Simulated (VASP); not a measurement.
# GaN (P6_3mc) in VASP: single point with r2SCAN

Aim: the single point of GaN with r2SCAN.

Everything below comes from runs of VASP 6.6.1. Logs are shortened: lines on timing, memory, paths and dates and some standing lists are left out, and cuts for length are marked.

### 1 The cell of the first run

The structure is hexagonal, space group P6_3mc (No. 186). The conventional cell has a = 3.215 Å, b = 3.215 Å, c = 5.235 Å, α = 90.00°, β = 90.00°, γ = 120.00°. Within 2.6 Å of Ga (site symmetry 3m) lie 4 N at 1.96 to 1.97 Å. N (site symmetry 3m) has 4 Ga at 1.96 to 1.97 Å within 2.6 Å.

### 2 Single point, r2SCAN (11.71 Å³/atom)

POSCAR reads:

```
GaN
1.0
    3.2146163023      0.0000000000      0.0000000000
   -1.6073081511      2.7839393812      0.0000000000
    0.0000000000      0.0000000000      5.2349222991
Ga N
2 2
Direct
    0.3333333333      0.6666666667     -0.0008898959
    0.6666666667      0.3333333333      0.4991101041
    0.3333333333      0.6666666667      0.3758898959
    0.6666666667      0.3333333333      0.8758898959
```

INCAR.step1 reads:

```
SYSTEM = GaN
PREC = Accurate
ENCUT = 1460
ISMEAR = 0
SIGMA = 0.02
LREAL = .FALSE.
LASPH = .TRUE.
NELM = 120
NBANDS = 26
GGA = PE
ALGO = Normal
EDIFF = 1E-5
LWAVE = .TRUE.
LCHARG = .FALSE.
GGA_COMPAT = .FALSE.
```

INCAR.step2 reads:

```
SYSTEM = GaN
PREC = Accurate
ENCUT = 1460
EDIFF = 1E-6
ISMEAR = 0
SIGMA = 0.02
LREAL = .FALSE.
LASPH = .TRUE.
NELM = 120
ALGO = Normal
ISIF = 2
LWAVE = .FALSE.
LCHARG = .TRUE.
METAGGA = R2SCAN
LMIXTAU = .TRUE.
LELF = .TRUE.
LVHAR = .TRUE.
NBANDS = 26
ISTART = 1
GGA_COMPAT = .FALSE.
```

KPOINTS reads:

```
Automatic mesh
0
G
  12 12 6
  0 0 0
```

Potentials or basis: VASP PAW PBE potentials, release 64 (Ga_d, N_h).

Command:

```
$ cat potpaw_PBE.64/Ga_d/POTCAR potpaw_PBE.64/N_h/POTCAR > POTCAR
$ cp INCAR.step1 INCAR
$ mpirun -np 1 vasp_std > vasp.out
$ cp INCAR.step2 INCAR
$ mpirun -np 1 vasp_std > vasp.out
```

OUTCAR:

```text
SYSTEM = GaN
   PREC = Accurate
   ENCUT = 1460
   EDIFF = 1E-6
   ISMEAR = 0
   LREAL = .FALSE.
   LASPH = .TRUE.
   NELM = 120
   ISIF = 2
   METAGGA = R2SCAN
   ISTART = 1

 ion  position               nearest neighbor table
   1  0.333  0.667  0.999-   4 1.96   4 1.96   4 1.96   3 1.97
   2  0.667  0.333  0.499-   3 1.96   3 1.96   3 1.96   4 1.97
   3  0.333  0.667  0.376-   2 1.96   2 1.96   2 1.96   1 1.97
   4  0.667  0.333  0.876-   1 1.96   1 1.96   1 1.96   2 1.97

  LATTYP: Found a hexagonal cell.
 ALAT       =     3.2146163023
 C/A-ratio  =     1.6284750050

  Lattice vectors:

 A1 = (   3.2146163023,   0.0000000000,   0.0000000000)
 A2 = (  -1.6073081511,   2.7839393812,   0.0000000000)
 A3 = (   0.0000000000,   0.0000000000,   5.2349222991)

Analysis of symmetry for initial positions (statically):
=====================================================================
 Subroutine PRICEL returns:
 Original cell was already a primitive cell.

 Routine SETGRP: Setting up the symmetry group for a
 hexagonal supercell.

 Subroutine GETGRP returns: Found 12 space group operations
 (whereof  6 operations were pure point group operations)
 out of a pool of 24 trial point group operations.

The static configuration has the point symmetry C_3v.
 The point group associated with its full space group is C_6v.

Analysis of symmetry for dynamics (positions and initial velocities):
=====================================================================
 Subroutine PRICEL returns:
 Original cell was already a primitive cell.

 Routine SETGRP: Setting up the symmetry group for a
 hexagonal supercell.

 Subroutine GETGRP returns: Found 12 space group operations
 (whereof  6 operations were pure point group operations)
 out of a pool of 24 trial point group operations.

The dynamic configuration has the point symmetry C_3v.
 The point group associated with its full space group is C_6v.

 Subroutine INISYM returns: Found 12 space group operations
 (whereof  6 operations are pure point group operations),
 and found     1 'primitive' translations

----------------------------------------------------------------------------------------

                                     Primitive cell

  volume of cell :      46.8489

  direct lattice vectors                    reciprocal lattice vectors
     3.214616302  0.000000000  0.000000000     0.311079117  0.179601612  0.000000000
    -1.607308151  2.783939381  0.000000000     0.000000000  0.359203224  0.000000000
     0.000000000  0.000000000  5.234922299     0.000000000  0.000000000  0.191024803

  length of vectors
     3.214616302  3.214616302  5.234922299     0.359203224  0.359203224  0.191024803

  position of ions in fractional coordinates (direct lattice)
     0.333333333  0.666666667  0.999110104
     0.666666667  0.333333333  0.499110104
     0.333333333  0.666666667  0.375889896
     0.666666667  0.333333333  0.875889896

  ion indices of the primitive-cell ions
   primitive index   ion index
                 1           1
                 2           2
                 3           3
                 4           4

----------------------------------------------------------------------------------------

 KPOINTS: Automatic mesh

Automatic generation of k-mesh.
 Grid dimensions read from file:
 generate k-points for:   12   12    6

 Generating k-lattice:

  Cartesian coordinates                     Fractional coordinates (reciprocal lattice)
     0.025923260  0.014966801  0.000000000     0.083333333 -0.000000000  0.000000000
     0.000000000  0.029933602  0.000000000     0.000000000  0.083333333  0.000000000
     0.000000000  0.000000000  0.031837467     0.000000000  0.000000000  0.166666667

  Length of vectors
     0.029933602  0.029933602  0.031837467

  Shift w.r.t. Gamma in fractional coordinates (k-lattice)
     0.000000000  0.000000000  0.000000000

 Subroutine IBZKPT returns following result:
 ===========================================

 Found     76 irreducible k-points:

 Following reciprocal coordinates:
            Coordinates               Weight
  0.000000  0.000000  0.000000      1.000000
  0.083333  0.000000  0.000000      6.000000
  0.166667 -0.000000  0.000000      6.000000
  0.250000  0.000000  0.000000      6.000000
  0.333333  0.000000  0.000000      6.000000
  0.416667  0.000000  0.000000      6.000000
[... 16 lines left out ...]
  0.250000  0.000000  0.166667     12.000000
  0.333333  0.000000  0.166667     12.000000
 [... further k-points ...]
   k-points           NKPTS =     76   k-points in BZ     NKDIM =     76   number of bands    NBANDS=     26
   number of dos      NEDOS =    301   number of ions     NIONS =      4
   total plane-waves  NPLWV = 112000
   dimension x,y,z NGX =    40 NGY =   40 NGZ =   70
   dimension x,y,z NGXF=    80 NGYF=   80 NGZF=  140
   ions per type =               2   2
   NGX,Y,Z   is equivalent  to a cutoff of  20.69, 20.69, 22.23 a.u.
   NGXF,Y,Z  is equivalent  to a cutoff of  41.37, 41.37, 44.46 a.u.
 SYSTEM =  GaN
   PREC   = accura    normal or accurate (medium, high low for compatibility)
   ISTART =      1    job   : 0-new  1-cont  2-samecut
   ICHARG =      0    charge: 1-file 2-atom 10-const
   ISPIN  =      1    spin polarized calculation?
   LNONCOLLINEAR =      F non collinear calculations
   LSORBIT =      F    spin-orbit coupling
   LASPH  =      T    aspherical Exc in radial PAW
   ENCUT  = 1460.0 eV 107.31 Ry   10.36 a.u.  10.02 10.02 16.31*2*pi/ulx,y,z
   NELM   =    120;   NELMIN=  2; NELMDL=  0     # of ELM steps
   EDIFF  = 0.1E-05   stopping-criterion for ELM
   LREAL  =      F    real-space projection
   EDIFFG = 0.1E-04   stopping-criterion for IOM
   NSW    =      0    number of steps for IOM
   IBRION =     -1    ionic relax: 0-MD 1-quasi-New 2-CG
   NFREE  =      0    steps in history (QN), initial steepest desc. (CG)
   ISIF   =      2    stress and relaxation
   ISYM   =      2    0-nonsym 1-usesym 2-fastsym
   POTIM  = 0.5000    time-step for ionic-motion
   TEBEG  =    0.0;   TEEND  =   0.0 temperature during run
   PSTRESS=    0.0 pullay stress
   NELECT =      36.0000    total number of electrons
   NUPDOWN=      -1.0000    fix difference up-down
   EMIN   =  10.00;   EMAX   =-10.00  energy-range for DOS
   EFERMI =   0.00;   METHOD = LEGACY
   ISMEAR =     0;   SIGMA  =   0.02  broadening in eV -4-tet -1-fermi 0-gaus
   EFERMI_NEDOS =   21; number of points for ismear=-14 and -15
   IALGO  =     38    algorithm
   IMIX   =      4    mixing-type and parameters
     AMIX     =   0.40;   BMIX     =  1.00
     AMIX_MAG =   1.60;   BMIX_MAG =  1.00
  volume/ion in A,a.u.               =      11.71        79.04
  Fermi-wavevector in a.u.,A,eV,Ry     =   1.499487  2.833619 30.592160  2.248460
  Thomas-Fermi vector in A             =   2.611110
   LORBIT       =      0    0 simple, 1 ext, 2 COOP (PROOUT), +10 PAW based schemes
   METAGGA = R2SCAN    functional components
   LHFCALC =     F    Hartree Fock is set to
   AEXX    =    0.0000 exact exchange contribution
   IVDW    =     0    specifies the selected vdW correction
   LEPSILON=     F    determine dielectric tensor
   LRPA    =     F    only Hartree local field effects (RPA)
 non-spin polarized calculation
 Gauss-broadening in eV      SIGMA  =   0.02
  energy-cutoff  :     1460.00
  volume of cell :       46.85
 maximum number of plane-waves:      5972
   NGX = 21   NGY = 21   NGZ = 33

 number of electron      36.0000001 magnetization

 Free energy of the ion-electron system (eV)
  ---------------------------------------------------
  ext. energy  EPLUGINS =         0.00000000
  ---------------------------------------------------
  free energy    TOTEN  =       -43.81329033 eV

  energy without entropy =      -43.81329033  energy(sigma->0) =      -43.81329033

 E-fermi :   5.1778     XC(G=0): -12.4825

 val. band max:        5.0731692604   @ k =   0.0000   0.0000   0.0000
 cond. band min:       7.2105265332   @ k =   0.0000   0.0000   0.0000
 fundamental gap:      2.1373572727
 Fermi energy:         5.1777738055

 k-point     1 :       0.0000    0.0000    0.0000
  band No.  band energies     occupation
      1     -11.4887      2.00000
      2     -10.5733      2.00000
      3      -8.7389      2.00000
      4      -8.7241      2.00000
      5      -8.7241      2.00000
      6      -8.6616      2.00000
[... 18 lines left out ...]
     25      17.3335      0.00000
     26      17.3335      0.00000

 k-point     2 :       0.0833    0.0000    0.0000
  band No.  band energies     occupation
      1     -11.4234      2.00000
      2     -10.5550      2.00000
      3      -8.7327      2.00000
      4      -8.7143      2.00000
      5      -8.6999      2.00000
      6      -8.6536      2.00000
[... 18 lines left out ...]
     25      16.9799      0.00000
     26      17.4936      0.00000

 k-point     3 :       0.1667   -0.0000    0.0000
  band No.  band energies     occupation
      1     -11.2449      2.00000
      2     -10.5094      2.00000
      3      -8.7093      2.00000
      4      -8.6904      2.00000
      5      -8.6403      2.00000
      6      -8.6127      2.00000
[... 18 lines left out ...]
     25      17.0044      0.00000
     26      17.8700      0.00000

 k-point     4 :       0.2500    0.0000    0.0000
  band No.  band energies     occupation
      1     -11.0061      2.00000
      2     -10.4577      2.00000
      3      -8.6838      2.00000
      4      -8.6654      2.00000
      5      -8.5961      2.00000
      6      -8.5642      2.00000
[... 18 lines left out ...]
     25      17.0807      0.00000
     26      18.3857      0.00000

 k-point     5 :       0.3333    0.0000    0.0000
  band No.  band energies     occupation
      1     -10.7829      2.00000
      2     -10.4185      2.00000
      3      -8.6683      2.00000
      4      -8.6509      2.00000
      5      -8.5623      2.00000
      6      -8.5175      2.00000
[... 18 lines left out ...]
     25      17.2793      0.00000
     26      18.7975      0.00000

 k-point     6 :       0.4167    0.0000    0.0000
  band No.  band energies     occupation
      1     -10.6354      2.00000
      2     -10.3989      2.00000
      3      -8.6648      2.00000
      4      -8.6464      2.00000
      5      -8.5481      2.00000
      6      -8.4975      2.00000
[... 427 lines left out ...]
 k-point    21 :       0.0833    0.0000    0.1667
  band No.  band energies     occupation
      1     -11.3489      2.00000
      2     -10.5886      2.00000
      3      -8.7225      2.00000
      4      -8.7120      2.00000
      5      -8.6842      2.00000
      6      -8.6594      2.00000
[... 18 lines left out ...]
     25      16.8326      0.00000
     26      17.2415      0.00000

 k-point    22 :       0.1667   -0.0000    0.1667
  band No.  band energies     occupation
      1     -11.1780      2.00000
      2     -10.5355      2.00000
      3      -8.7044      2.00000
      4      -8.6867      2.00000
      5      -8.6428      2.00000
      6      -8.6194      2.00000
[... 18 lines left out ...]
     25      16.6221      0.00000
     26      17.6563      0.00000

 k-point    23 :       0.2500    0.0000    0.1667
  band No.  band energies     occupation
      1     -10.9518      2.00000
      2     -10.4745      2.00000
      3      -8.6827      2.00000
      4      -8.6591      2.00000
      5      -8.6076      2.00000
      6      -8.5713      2.00000
[... 18 lines left out ...]
     25      16.7619      0.00000
     26      18.2121      0.00000

 k-point    24 :       0.3333    0.0000    0.1667
  band No.  band energies     occupation
      1     -10.7432      2.00000
      2     -10.4272      2.00000
      3      -8.6708      2.00000
      4      -8.6415      2.00000
      5      -8.5778      2.00000
      6      -8.5253      2.00000
[... 18 lines left out ...]
     25      17.0183      0.00000
     26      18.7479      0.00000

 [... further k-points ...]

------------------------ aborting loop because EDIFF is reached ----------------------------------------

  FORCE on cell =-STRESS in cart. coord.  units (eV):
  Direction    XX          YY          ZZ          XY          YZ          ZX
  --------------------------------------------------------------------------------------
  -------------------------------------------------------------------------------------
  Total       -1.3336310     -1.3336310     -1.3206679     -0.0000000      0.0000000      0.0000000
  in kB      -45.6086380    -45.6086380    -45.1653140     -0.0000000      0.0000000      0.0000000
  external PRESSURE =     -45.4608633 kB  Pullay stress =       0.0000000 kB

 VOLUME and BASIS-vectors are now :
 -----------------------------------------------------------------------------
  energy-cutoff  :     1460.00
  volume of cell :       46.85
      direct lattice vectors                 reciprocal lattice vectors
     3.214616302  0.000000000  0.000000000     0.311079117  0.179601612  0.000000000
    -1.607308151  2.783939381  0.000000000     0.000000000  0.359203224  0.000000000
     0.000000000  0.000000000  5.234922299     0.000000000  0.000000000  0.191024803

 POSITION                                       TOTAL-FORCE (eV/Angst)
 -----------------------------------------------------------------------------------
     -0.00000      1.85596      5.23026         0.000000     -0.000000     -0.002587
      1.60731      0.92798      2.61280        -0.000000      0.000000     -0.002587
     -0.00000      1.85596      1.96775        -0.000000      0.000000      0.002587
      1.60731      0.92798      4.58522         0.000000     -0.000000      0.002587
 -----------------------------------------------------------------------------------
    total drift:                               -0.000000      0.000000      0.000222

  FREE ENERGIE OF THE ION-ELECTRON SYSTEM (eV)
  ---------------------------------------------------
  free  energy   TOTEN  =       -43.8132903310 eV

  energy  without entropy=      -43.8132903310  energy(sigma->0) =      -43.81329033
```

Wall time 16 min (1 thread of Intel Xeon Platinum 8488C (Sapphire Rapids), shared host); peak memory 0.62 GiB.

Results:

```
Free energy            : -43.8133 eV
Pressure               : -4.5 GPa
Band gap on the k mesh : 2.14 eV
```

Forces on the atoms (eV/Å):
```
Ga   0.000  0.000 -0.003
Ga   0.000  0.000 -0.003
N    0.000  0.000  0.003
N    0.000  0.000  0.003
```

Caveat: the cell stands under tension; the PAW data sets were made with another functional, which shifts forces and pressure a little.
